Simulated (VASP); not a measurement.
A run of VASP 6.6.1:

File INCAR:

```
SYSTEM = BaCu
  PREC = Accurate
  ENCUT = 520
  EDIFF = 1E-6
  ISMEAR = 0
  SIGMA = 0.05
  LREAL = .False.
  LASPH = .True.
  NELM = 120
  ALGO = Normal
  ISIF = 2
  LWAVE = .False.
  LCHARG = .False.
  LDIPOL = .True.
  IDIPOL = 3
  DIPOL = 0.5 0.5 0.500
  GGA = PE
  IVDW = 12
  NBANDS = 29
  GGA_COMPAT = .False.
  NELMDL = -8
```

KPOINTS

```
regular mesh
0
Gamma
  9 9 1
  0 0 0
```

File POSCAR:

```
BaCu
1.0
    4.3564897878     -0.0000000028      0.0000000000
   -2.1782448914      3.7728308290      0.0000000000
    0.0000000000      0.0000000000     24.2148498714
Ba Cu
2 2
Direct
    0.6666666667      0.3333333333      0.4129697294
    0.6666666667      0.3333333333      0.5870302706
    0.3333333333      0.6666666667      0.5000000014
    0.0000000000      0.0000000000      0.5000000014
```

Potentials or basis: VASP PAW PBE potentials, release 64 (Ba_sv, Cu).

The run is started by

```console
$ cat potpaw_PBE.64/Ba_sv/POTCAR potpaw_PBE.64/Cu/POTCAR > POTCAR
$ mpirun -np 1 vasp_std > vasp.out
```

Hardware: 1 thread of Intel Xeon 8259CL, with other jobs on the host.

**Question.** How long does it take, and how much memory?

**Answer.** Wall time 8.5 min on 1 thread of Intel Xeon 8259CL (shared host), peak memory 0.49 GiB. Counts: scf iterations 24, k points 12.
